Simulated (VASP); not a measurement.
# LiCuCl3 (P6_3/mmc) in VASP: single point with PBE

Aim: the single point of LiCuCl3 with PBE.

Program: VASP 6.6.1. These are calculated values, not measurements. Logs are shortened: lines on timing, memory, paths and dates and some standing lists are left out, and cuts for length are marked.

## (1) The cell of the first run

It takes space group P6_3/mmc (No. 194, hexagonal). The conventional cell has a = 6.626 Å, b = 6.626 Å, c = 5.898 Å, α = 90.00°, β = 90.00°, γ = 120.00°. Within 4.4 Å of Li (site symmetry -6m2) lie 12 Cl at 3.31 to 3.51 Å and 6 Cu at 4.10 Å. Cu (site symmetry -3m) has 6 Cl at 2.43 Å and 2 Cu at 2.95 Å within 3.2 Å. Within 3.6 Å of Cl (site symmetry mm2) lie 2 Cu at 2.43 Å and 8 Cl at 3.29 to 3.52 Å and 4 Li at 3.31 to 3.51 Å.

## (2) Single point, PBE, collinear spin

Contents of POSCAR:

```
LiCuCl3
1.0
    6.6259976206      0.0000000000      0.0000000000
   -3.3129988103      5.7382822649      0.0000000000
    0.0000000000      0.0000000000      5.8975236698
Li Cu Cl
2 2 6
Direct
    0.3333333333      0.6666666667      0.7500000000
    0.6666666667      0.3333333333      0.2500000000
    0.0000000000      0.0000000000      0.0000000000
    0.0000000000      0.0000000000      0.5000000000
    0.8322001648      0.6644003297      0.7500000000
    0.3355996703      0.1677998352      0.7500000000
    0.8322001648      0.1677998352      0.7500000000
    0.1677998352      0.3355996703      0.2500000000
    0.6644003297      0.8322001648      0.2500000000
    0.1677998352      0.8322001648      0.2500000000
```

Contents of INCAR.step1:

```
SYSTEM = LiCuCl3
PREC     = Accurate       ! precision mode
ENCUT    = 520            ! plane-wave cutoff, eV
EDIFF    = 1E-6           ! SCF threshold, eV
ISMEAR   = 0              ! smearing method
SIGMA    = 0.1            ! smearing width, eV
LREAL    = .FALSE.        ! projectors in reciprocal space
LASPH    = .TRUE.         ! aspherical terms in the spheres
NELM     = 150            ! most SCF steps
ALGO     = Normal         ! electronic algorithm
ISIF     = 2              ! what is computed and relaxed
LWAVE    = .FALSE.        ! write WAVECAR
LCHARG   = .TRUE.         ! write CHGCAR
ISPIN    = 2              ! spin polarisation
MAGMOM   = 0 0 0.54 0.54 0.14 0.14 0.14 0.14 0.14 0.14 ! initial moments
LMAXMIX  = 4              ! l up to which the mixer works
GGA      = PE             ! functional
NBANDS   = 50             ! bands
KPAR     = 4
```

Contents of KPOINTS.step1:

```
Automatic mesh
0
G
  6 6 8
  0 0 0
```

Contents of INCAR.step2:

```
SYSTEM = LiCuCl3
PREC     = Accurate       ! precision mode
ENCUT    = 520            ! plane-wave cutoff, eV
EDIFF    = 1E-6           ! SCF threshold, eV
ISMEAR   = -5             ! smearing method
SIGMA    = 0.1            ! smearing width, eV
LREAL    = .FALSE.        ! projectors in reciprocal space
LASPH    = .TRUE.         ! aspherical terms in the spheres
NELM     = 150            ! most SCF steps
ALGO     = Normal         ! electronic algorithm
ISIF     = 2              ! what is computed and relaxed
LWAVE    = .FALSE.        ! write WAVECAR
LCHARG   = .FALSE.        ! write CHGCAR
ISPIN    = 2              ! spin polarisation
MAGMOM   = 0 0 0.54 0.54 0.14 0.14 0.14 0.14 0.14 0.14 ! initial moments
LORBIT   = 10             ! projections on sites
LMAXMIX  = 4              ! l up to which the mixer works
GGA      = PE             ! functional
NEDOS    = 2001           ! points of the DOS
ICHARG   = 11             ! starting density
KPAR     = 4
```

Contents of KPOINTS.step2:

```
Automatic mesh
0
G
  9 9 12
  0 0 0
```

Potentials or basis: VASP PAW PBE potentials, release 64 (Li_sv, Cu, Cl).

On the command line:

```
cat potpaw_PBE.64/Li_sv/POTCAR potpaw_PBE.64/Cu/POTCAR potpaw_PBE.64/Cl/POTCAR > POTCAR
cp INCAR.step1 INCAR
cp KPOINTS.step1 KPOINTS
mpirun -np 4 vasp_std > vasp.out
cp INCAR.step2 INCAR
cp KPOINTS.step2 KPOINTS
mpirun -np 4 vasp_std > vasp.out
```

OUTCAR:

```text
SYSTEM = LiCuCl3
   PREC = Accurate
   ENCUT = 520
   EDIFF = 1E-6
   ISMEAR = -5
   LREAL = .FALSE.
   LASPH = .TRUE.
   NELM = 150
   ISIF = 2
   ISPIN = 2
   LORBIT = 10
   GGA = PE
   ICHARG = 11

 ion  position               nearest neighbor table
   1  0.333  0.667  0.750-
   2  0.667  0.333  0.250-
   3  0.000  0.000  0.000-   6 2.43   9 2.43   8 2.43   5 2.43   7 2.43  10 2.43
   4  0.000  0.000  0.500-   6 2.43   9 2.43   8 2.43   5 2.43   7 2.43  10 2.43
   5  0.832  0.664  0.750-   3 2.43   4 2.43
   6  0.336  0.168  0.750-   3 2.43   4 2.43
   7  0.832  0.168  0.750-   3 2.43   4 2.43
   8  0.168  0.336  0.250-   3 2.43   4 2.43
   9  0.664  0.832  0.250-   3 2.43   4 2.43
  10  0.168  0.832  0.250-   3 2.43   4 2.43

  LATTYP: Found a hexagonal cell.
 ALAT       =     6.6259976206
 C/A-ratio  =     0.8900582233

  Lattice vectors:

 A1 = (   6.6259976206,   0.0000000000,   0.0000000000)
 A2 = (  -3.3129988103,   5.7382822649,   0.0000000000)
 A3 = (   0.0000000000,   0.0000000000,   5.8975236698)

Analysis of symmetry for initial positions (statically):
=====================================================================
 Subroutine PRICEL returns:
 Original cell was already a primitive cell.

 Routine SETGRP: Setting up the symmetry group for a
 hexagonal supercell.

 Subroutine GETGRP returns: Found 24 space group operations
 (whereof 12 operations were pure point group operations)
 out of a pool of 24 trial point group operations.

The static configuration has the point symmetry D_3d.
 The point group associated with its full space group is D_6h.

Analysis of symmetry for dynamics (positions and initial velocities):
=====================================================================
 Subroutine PRICEL returns:
 Original cell was already a primitive cell.

 Routine SETGRP: Setting up the symmetry group for a
 hexagonal supercell.

 Subroutine GETGRP returns: Found 24 space group operations
 (whereof 12 operations were pure point group operations)
 out of a pool of 24 trial point group operations.

The dynamic configuration has the point symmetry D_3d.
 The point group associated with its full space group is D_6h.

Analysis of structural, dynamic, and magnetic symmetry:
=====================================================================
 Subroutine PRICEL returns:
 Original cell was already a primitive cell.

 Routine SETGRP: Setting up the symmetry group for a
 hexagonal supercell.

 Subroutine GETGRP returns: Found 24 space group operations
 (whereof 12 operations were pure point group operations)
 out of a pool of 24 trial point group operations.

The overall configuration has the point symmetry D_3d.
 The point group associated with its full space group is D_6h.

 Subroutine INISYM returns: Found 24 space group operations
 (whereof 12 operations are pure point group operations),
 and found     1 'primitive' translations

----------------------------------------------------------------------------------------

                                     Primitive cell

  volume of cell :     224.2347

  direct lattice vectors                    reciprocal lattice vectors
     6.625997621  0.000000000  0.000000000     0.150920670  0.087134089  0.000000000
    -3.312998810  5.738282265  0.000000000     0.000000000  0.174268179  0.000000000
     0.000000000  0.000000000  5.897523670     0.000000000  0.000000000  0.169562694

  length of vectors
     6.625997621  6.625997621  5.897523670     0.174268179  0.174268179  0.169562694

  position of ions in fractional coordinates (direct lattice)
     0.333333333  0.666666667  0.750000000
     0.666666667  0.333333333  0.250000000
     0.000000000  0.000000000  0.000000000
     0.000000000  0.000000000  0.500000000
     0.832200165  0.664400330  0.750000000
     0.335599670  0.167799835  0.750000000
     0.832200165  0.167799835  0.750000000
     0.167799835  0.335599670  0.250000000
     0.664400330  0.832200165  0.250000000
     0.167799835  0.832200165  0.250000000

  ion indices of the primitive-cell ions
   primitive index   ion index
[... 66 lines left out ...]
   k-points           NKPTS =     84   k-points in BZ     NKDIM =     84   number of bands    NBANDS=     43
   number of dos      NEDOS =   2001   number of ions     NIONS =     10
   total plane-waves  NPLWV = 120000
   dimension x,y,z NGX =    50 NGY =   50 NGZ =   48
   dimension x,y,z NGXF=   100 NGYF=  100 NGZF=   96
   ions per type =               2   2   6
   NGX,Y,Z   is equivalent  to a cutoff of  12.54, 12.54, 13.53 a.u.
   NGXF,Y,Z  is equivalent  to a cutoff of  25.09, 25.09, 27.06 a.u.
 SYSTEM =  LiCuCl3
   PREC   = accura    normal or accurate (medium, high low for compatibility)
   ISTART =      0    job   : 0-new  1-cont  2-samecut
   ICHARG =     11    charge: 1-file 2-atom 10-const
   ISPIN  =      2    spin polarized calculation?
   LNONCOLLINEAR =      F non collinear calculations
   LSORBIT =      F    spin-orbit coupling
   LASPH  =      T    aspherical Exc in radial PAW
   ENCUT  =  520.0 eV  38.22 Ry    6.18 a.u.  12.32 12.32 10.97*2*pi/ulx,y,z
   NELM   =    150;   NELMIN=  2; NELMDL=  0     # of ELM steps
   EDIFF  = 0.1E-05   stopping-criterion for ELM
   LREAL  =      F    real-space projection
   EDIFFG = 0.1E-04   stopping-criterion for IOM
   NSW    =      0    number of steps for IOM
   IBRION =     -1    ionic relax: 0-MD 1-quasi-New 2-CG
   NFREE  =      0    steps in history (QN), initial steepest desc. (CG)
   ISIF   =      2    stress and relaxation
   ISYM   =      2    0-nonsym 1-usesym 2-fastsym
   POTIM  = 0.5000    time-step for ionic-motion
   TEBEG  =    0.0;   TEEND  =   0.0 temperature during run
   PSTRESS=    0.0 pullay stress
   NELECT =      70.0000    total number of electrons
   NUPDOWN=      -1.0000    fix difference up-down
   EMIN   =  10.00;   EMAX   =-10.00  energy-range for DOS
   EFERMI =   0.00;   METHOD = LEGACY
   ISMEAR =    -5;   SIGMA  =   0.10  broadening in eV -4-tet -1-fermi 0-gaus
   EFERMI_NEDOS =   21; number of points for ismear=-14 and -15
   IALGO  =     38    algorithm
   IMIX   =      4    mixing-type and parameters
     AMIX     =   0.40;   BMIX     =  1.00
     AMIX_MAG =   1.60;   BMIX_MAG =  1.00
  volume/ion in A,a.u.               =      22.42       151.32
  Fermi-wavevector in a.u.,A,eV,Ry     =   1.110555  2.098644 16.780492  1.233331
  Thomas-Fermi vector in A             =   2.247107
   LORBIT       =     10    0 simple, 1 ext, 2 COOP (PROOUT), +10 PAW based schemes
   GGA     = PE    functional components
   LHFCALC =     F    Hartree Fock is set to
   AEXX    =    0.0000 exact exchange contribution
   IVDW    =     0    specifies the selected vdW correction
   LEPSILON=     F    determine dielectric tensor
   LRPA    =     F    only Hartree local field effects (RPA)
 spin polarized calculation
 Fermi weights with tetrahedron method with Bloechl corrections
  energy-cutoff  :      520.00
  volume of cell :      224.23
 maximum number of plane-waves:      6081
 NGX is ok and might be reduce to    50

 number of electron      70.0000018 magnetization       1.8644254

 Free energy of the ion-electron system (eV)
  ---------------------------------------------------
  ext. energy  EPLUGINS =         0.00000000
  ---------------------------------------------------
  free energy    TOTEN  =       -29.92307698 eV

  energy without entropy =      -29.92307698  energy(sigma->0) =      -29.92307698

 E-fermi :   1.5040     XC(G=0):  -8.2744

 val. band max:        1.5272549230   @ k =   0.0000   0.0000   0.0000
 cond. band min:       1.5039923745   @ k =   0.4444   0.1111   0.2500
 fundamental gap:     -0.0232625484
 Fermi energy:         1.5040429210

 spin component 1

 k-point     1 :       0.0000    0.0000    0.0000
  band No.  band energies     occupation
      1     -45.7894      1.00000
      2     -45.7893      1.00000
      3     -13.6608      1.00000
      4     -12.9948      1.00000
      5     -12.7564      1.00000
      6     -12.7564      1.00000
[... 1093 lines left out ...]
     42       7.6356      0.00000
     43       7.9950      0.00000

 [... further k-points ...]

 spin component 2

 k-point     1 :       0.0000    0.0000    0.0000
  band No.  band energies     occupation
      1     -45.7900      1.00000
      2     -45.7899      1.00000
      3     -13.5087      1.00000
      4     -12.8293      1.00000
      5     -12.5952      1.00000
      6     -12.5952      1.00000
[... 1093 lines left out ...]
     42       7.7705      0.00000
     43       8.0167      0.00000

 [... further k-points ...]

------------------------ aborting loop because EDIFF is reached ----------------------------------------

  FORCE on cell =-STRESS in cart. coord.  units (eV):
  Direction    XX          YY          ZZ          XY          YZ          ZX
  --------------------------------------------------------------------------------------
  -------------------------------------------------------------------------------------
  Total       -0.8036740     -0.8036740     -0.8317164      0.0000000      0.0000000      0.0000000
  in kB       -5.7423231     -5.7423231     -5.9426884      0.0000000      0.0000000      0.0000000
  external PRESSURE =      -5.8091115 kB  Pullay stress =       0.0000000 kB

 VOLUME and BASIS-vectors are now :
 -----------------------------------------------------------------------------
  energy-cutoff  :      520.00
  volume of cell :      224.23
      direct lattice vectors                 reciprocal lattice vectors
     6.625997621  0.000000000  0.000000000     0.150920670  0.087134089  0.000000000
    -3.312998810  5.738282265  0.000000000     0.000000000  0.174268179  0.000000000
     0.000000000  0.000000000  5.897523670     0.000000000  0.000000000  0.169562694

 POSITION                                       TOTAL-FORCE (eV/Angst)
 -----------------------------------------------------------------------------------
     -0.00000      3.82552      4.42314        -0.000000      0.000000      0.000000
      3.31300      1.91276      1.47438        -0.000000      0.000000      0.000000
      0.00000      0.00000      0.00000        -0.000000      0.000000      0.000000
      0.00000      0.00000      2.94876        -0.000000      0.000000      0.000000
      3.31300      3.81252      4.42314        -0.000000     -0.009097      0.000000
      1.66776      0.96288      4.42314         0.007878      0.004548     -0.000000
      4.95824      0.96288      4.42314        -0.007878      0.004548     -0.000000
      0.00000      1.92577      1.47438        -0.000000      0.009097      0.000000
      1.64524      4.77540      1.47438        -0.007878     -0.004548     -0.000000
     -1.64524      4.77540      1.47438         0.007878     -0.004548      0.000000
 -----------------------------------------------------------------------------------
    total drift:                               -0.000000      0.000000      0.000000

  FREE ENERGIE OF THE ION-ELECTRON SYSTEM (eV)
  ---------------------------------------------------
  free  energy   TOTEN  =       -29.9230769834 eV

  energy  without entropy=      -29.9230769834  energy(sigma->0) =      -29.92307698

 total charge

# of ion       s       p       d       tot
------------------------------------------
    1        1.987   0.007   0.000   1.993
    2        1.987   0.007   0.000   1.993
    3        0.302   0.301   9.133   9.735
    4        0.302   0.301   9.133   9.735
    5        1.605   3.499   0.000   5.104
    6        1.605   3.499   0.000   5.104
    7        1.605   3.499   0.000   5.104
    8        1.605   3.499   0.000   5.104
    9        1.605   3.499   0.000   5.104
   10        1.605   3.499   0.000   5.104
--------------------------------------------------
tot         14.207  21.610  18.265  54.082

 magnetization (x)

# of ion       s       p       d       tot
------------------------------------------
    1       -0.000  -0.000   0.000  -0.000
    2       -0.000  -0.000   0.000  -0.000
    3       -0.003  -0.002   0.507   0.502
    4       -0.003  -0.002   0.507   0.502
    5        0.004   0.130   0.000   0.134
    6        0.004   0.130   0.000   0.134
    7        0.004   0.130   0.000   0.134
    8        0.004   0.130   0.000   0.134
    9        0.004   0.130   0.000   0.134
   10        0.004   0.130   0.000   0.134
--------------------------------------------------
tot          0.018   0.778   1.013   1.809
```

It took 16 min on 4 MPI ranks of Intel Xeon 6975P-C (Granite Rapids), shared host; peak memory 1.2 GiB.

Results:

| Item | Value |
| --- | --- |
| Net moment | 1.86 μB per cell |
| Site moments | Li -0.00; Cu +0.50; Cl +0.13 μB |
| Valence electrons inside the program's atomic spheres | Li 1.99; Cu 9.73; Cl 5.10 |

Levels at points of the mesh, in eV from the Fermi level:
Spin up:
```
           k point  band 34  band 35  band 36  band 37  band 38  band 39
(0.00, 0.00, 0.00)    -0.57     0.02     0.02     3.15     3.97     4.20
(0.00, 0.00, 0.50)    -0.34    -0.34    -0.34     3.69     3.69     5.10
```
Spin down:
```
           k point  band 31  band 32  band 33  band 34  band 35  band 36  band 37  band 38
(0.00, 0.00, 0.00)    -1.20    -0.88    -0.12    -0.12     0.59     0.59     3.18     4.04
(0.00, 0.00, 0.50)    -1.20    -1.20     0.21     0.21     0.21     0.21     3.73     3.73
```

Caveat: the cutoff is under 1.25 times the usual one of these potentials, so pressure, stress and relaxed cells hold a basis-set (Pulay) error; a moment this small can come from the mesh or the smearing.
